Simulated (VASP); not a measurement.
Input of a VASP 6.6.1 run:

Contents of INCAR:

```
SYSTEM = AgI
PREC = Accurate
ENCUT = 500
EDIFF = 1E-6
ISMEAR = -1
SIGMA = 0.05
LREAL = .FALSE.
LASPH = .TRUE.
NELM = 120
ALGO = Normal
ISIF = 2
LWAVE = .FALSE.
LCHARG = .TRUE.
GGA = PE
LELF = .TRUE.
LVHAR = .TRUE.
NBANDS = 26
GGA_COMPAT = .FALSE.
```

The input KPOINTS:

```
Automatic mesh
0
G
  7 7 4
  0 0 0
```

The input POSCAR:

```
AgI
1.0
    4.6504016635      0.0000000000      0.0000000000
   -2.3252008318      4.0273659785      0.0000000000
    0.0000000000      0.0000000000      7.6189587167
I Ag
2 2
Direct
    0.3333333333      0.6666666667      0.5000000000
    0.6666666667      0.3333333333      0.0000000000
    0.3333333333      0.6666666667      0.1300000000
    0.6666666667      0.3333333333      0.6300000000
```

Potentials or basis: VASP PAW PBE potentials, release 64 (I, Ag).

Command:

```bash
$ cat potpaw_PBE.64/I/POTCAR potpaw_PBE.64/Ag/POTCAR > POTCAR
$ mpirun -np 1 vasp_std > vasp.out
```

(1) Predict the largest force.

(2) Estimate the pressure.

(3) Estimate the band gap on the k mesh.

Results:

(1) 0.069 eV/Å.

(2) 0.5 GPa.

(3) 1.38 eV.

Caveat: spin-orbit coupling is left out, which moves the levels of the heavy elements.

The PBE single point behind this (4 atoms in its input) took 1.9 min on one MPI rank of Intel Xeon 8259CL. The host was shared with other jobs.
